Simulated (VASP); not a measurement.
## WS2: single point with PBEsol+D3(BJ)

System: WS2, a sheet with vacuum.

```
CELL_PARAMETERS angstrom
3.12385 0.00000 0.00000
-1.56192 2.70533 0.00000
0.00000 0.00000 30.08000
ATOMIC_POSITIONS crystal
S 0.66667 0.33333 0.23263
S 0.66667 0.33333 0.33718
W 0.33333 0.66667 0.28491
```

```
Program             : VASP 6.6.1
Task                : single point
Functional          : PBEsol
Dispersion          : D3(BJ)
Potentials or basis : VASP PAW PBE potentials, release 64 (S, W_sv)
Cutoff              : 400 eV
k mesh              : 12 × 12 × 1
Occupations         : gaussian, width 0.03 eV
Spin                : no spin polarisation
```

```yaml
Largest_force: 0.020 eV/Å
Band_gap_on_the_k_mesh: 1.99 eV (least direct gap 2.04 eV)
Dispersion_energy_per_atom: -0.252 eV
```

Forces on the atoms (eV/Å):
```
S    0.000  0.000 -0.020
S    0.000  0.000  0.020
W    0.000  0.000  0.000
```

Levels at points of the mesh, in eV from the valence-band top:
```
           k point  band 9  band 10  band 11  band 12  band 13  band 14  band 15  band 16  band 17  band 18
(0.00, 0.00, 0.00)   -2.82    -2.28    -1.52    -1.52    -0.22     3.05     3.05     3.20     3.20     5.15
(0.50, 0.00, 0.00)   -4.57    -3.43    -2.26    -1.13    -0.99     3.11     3.48     4.10     4.90     5.25
```

Wall time 3.1 min on 1 thread of Intel(R) Xeon(R) Processor (Emerald Rapids), with other jobs on the host, peak memory 0.28 GiB.

Caveat: the PAW data sets were made with another functional, which shifts forces and pressure a little; spin-orbit coupling is left out, which moves the levels of the heavy elements.
